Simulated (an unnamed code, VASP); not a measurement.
# VN2: VASP beside the unnamed code

```
V N
1.0
    -2.15057    2.15056    2.49212
     2.15056   -2.15057    2.49212
     2.15057    2.15057   -2.49212
V N
2 4
Direct
  0.25385 0.24093 0.00103
  0.74933 0.73641 0.00103
  0.11520 0.60209 0.72806
  0.61500 0.87505 0.50083
  0.88797 0.37525 0.27399
  0.38817 0.10228 0.50122
```

Alike in both runs: functional PBE; k mesh 6 × 6 × 6; occupations gaussian, width 0.1 eV; no spin polarisation.

The unnamed code relaxed the structure, and its values are those at the end. VASP's run is a single point on that final structure, the one shown.

|  | VASP | unnamed code |
| --- | --- | --- |
| version | VASP 6.6.1 | unnamed code |
| potentials or method | VASP PAW PBE potentials, release 64 (V_sv, N), cutoff 520 eV | scalar-relativistic, plane waves, PAW |
| valence electrons in the cell | 46 | 46 |

The unnamed code gave:

* gap on the k mesh at the Fermi level (eV): none
* pressure (GPa): 0.0
* rms of the force components (eV/Å): 0.001

**Question.** What did VASP give for the same quantities?

**Answer.** gap on the k mesh at the Fermi level (eV): none; pressure (GPa): 0.7; rms of the force components (eV/Å): 0.022.

A gap of «none» marks a metal or a gap that the smearing closes.

How long it took:

|  | VASP | unnamed code |
| --- | --- | --- |
| wall time | not given | 5.4 min |
| run on | 1 core | 1 thread |
| processor | Intel Xeon 6975P-C (Granite Rapids) | Intel Xeon Platinum 8259CL (Skylake/Cascade Lake) |
| launch command | `mpirun -np 1 vasp_std > vasp.out` | `dft run input.yaml --threads 1 --pin off --max-ram 2560MiB --backend cpu --events-out ev --progress --plain --runs-dir out` |

Each time is that of a single run on a shared host, so it is rough. The unnamed code's time covers its whole relaxation, of 19 steps. The unnamed code was a development build. These times show the scale of the cost.
